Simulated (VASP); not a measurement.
Wanted: the native input for a VASP 6.6.1 run.

| Property | Result |
| --- | --- |
| Task | single point |
| Functional | r2SCAN |
| Potentials or basis | VASP PAW PBE potentials, release 64 (Si, O) |
| Cutoff | 520 eV |
| k mesh | 6 × 6 × 6 |
| Occupations | gaussian, width 0.02 eV |
| Spin | no spin polarisation |
| Dipole correction | no |
| Further INCAR settings | ALGO = Normal; EDIFF = 1e-07; NBANDS = 44 |

SiO2:

```
Si O
1.0
     0.00000    4.71679    7.36560
     2.35720    0.00000    7.36560
     2.35720    4.68400   -0.05121
Si O
4 8
Direct
  0.56236 0.56326 0.93643
  0.31167 0.31490 0.68947
  0.68764 0.68674 0.31357
  0.93833 0.93510 0.56053
  0.62500 0.12500 0.62500
  0.62500 0.62500 0.12500
  0.62500 0.62500 0.62500
  0.12500 0.62500 0.62500
  0.18825 0.81019 0.18383
  0.81558 0.18520 0.81186
  0.43442 0.06480 0.43814
  0.06175 0.43981 0.06617
```

This cell differs from its parent crystal: shear of c along a, cell held: -1.5 %, then relaxed in part.

One way to write it, as run:

POSCAR

```
SiO2
1.0
    0.0000000000      4.7167919478      7.3656044906
    2.3571954337      0.0000000000      7.3656044906
    2.3571954337      4.6839961965     -0.0512128869
Si O
4 8
Direct
    0.5623618589      0.5632552354      0.9364316089
    0.3116654864      0.3148960280      0.6894705233
    0.6876381411      0.6867447646      0.3135683911
    0.9383345136      0.9351039720      0.5605294767
    0.6250000000      0.1250000000      0.6250000000
    0.6250000000      0.6250000000      0.1250000000
    0.6250000000      0.6250000000      0.6250000000
    0.1250000000      0.6250000000      0.6250000000
    0.1882467455      0.8101938954      0.1838328532
    0.8155842639      0.1851999149      0.8118589760
    0.4344157361      0.0648000851      0.4381410240
    0.0617532545      0.4398061046      0.0661671468
```

INCAR.step1

```
SYSTEM = SiO2
ALGO     = Normal         ! electronic algorithm
EDIFF    = 1E-4           ! SCF threshold, eV
ENCUT    = 520            ! plane-wave cutoff, eV
GGA      = PE             ! functional
ISMEAR   = 0              ! smearing method
KPAR     = 4            
LASPH    = .True.         ! aspherical terms in the spheres
LCHARG   = .False.        ! write CHGCAR
LREAL    = .False.        ! projectors in reciprocal space
LWAVE    = .True.         ! write WAVECAR
NBANDS   = 44             ! bands
NELM     = 60             ! most SCF steps
PREC     = Accurate       ! precision mode
SIGMA    = 0.02           ! smearing width, eV
```

INCAR.step2

```
SYSTEM = SiO2
ALGO     = Normal         ! electronic algorithm
EDIFF    = 1E-7           ! SCF threshold, eV
ENCUT    = 520            ! plane-wave cutoff, eV
ISIF     = 2              ! what is computed and relaxed
ISMEAR   = 0              ! smearing method
ISTART   = 1            
KPAR     = 4            
LASPH    = .True.         ! aspherical terms in the spheres
LCHARG   = .False.        ! write CHGCAR
LMIXTAU  = .True.       
LREAL    = .False.        ! projectors in reciprocal space
LWAVE    = .False.        ! write WAVECAR
METAGGA  = R2SCAN         ! meta-GGA
NBANDS   = 44             ! bands
NELM     = 60             ! most SCF steps
PREC     = Accurate       ! precision mode
SIGMA    = 0.02           ! smearing width, eV
```

KPOINTS

```
k-points
0
Gamma
  6 6 6
  0 0 0
```

Potentials or basis: VASP PAW PBE potentials, release 64 (Si, O).

Launch:

```sh
$ cat potpaw_PBE.64/Si/POTCAR potpaw_PBE.64/O/POTCAR > POTCAR
$ cp INCAR.step1 INCAR
$ mpirun -np 4 vasp_std > vasp.out
$ cp INCAR.step2 INCAR
$ mpirun -np 4 vasp_std > vasp.out
```

It gave:

```json
{
 "Pressure": "0.1 GPa",
 "Largest force": "0.041 eV/Å",
 "Band gap on the k mesh": "6.39 eV"
}
```

Caveat: the cell differs from its parent crystal (shear of c along a, cell held: -1.5 %, then relaxed in part); the PAW data sets were made with another functional, which shifts forces and pressure a little.

It took 71 min on 4 MPI ranks on Oxide Virtual Turin-like Processor (shared host), peak memory 0.79 GiB a rank.
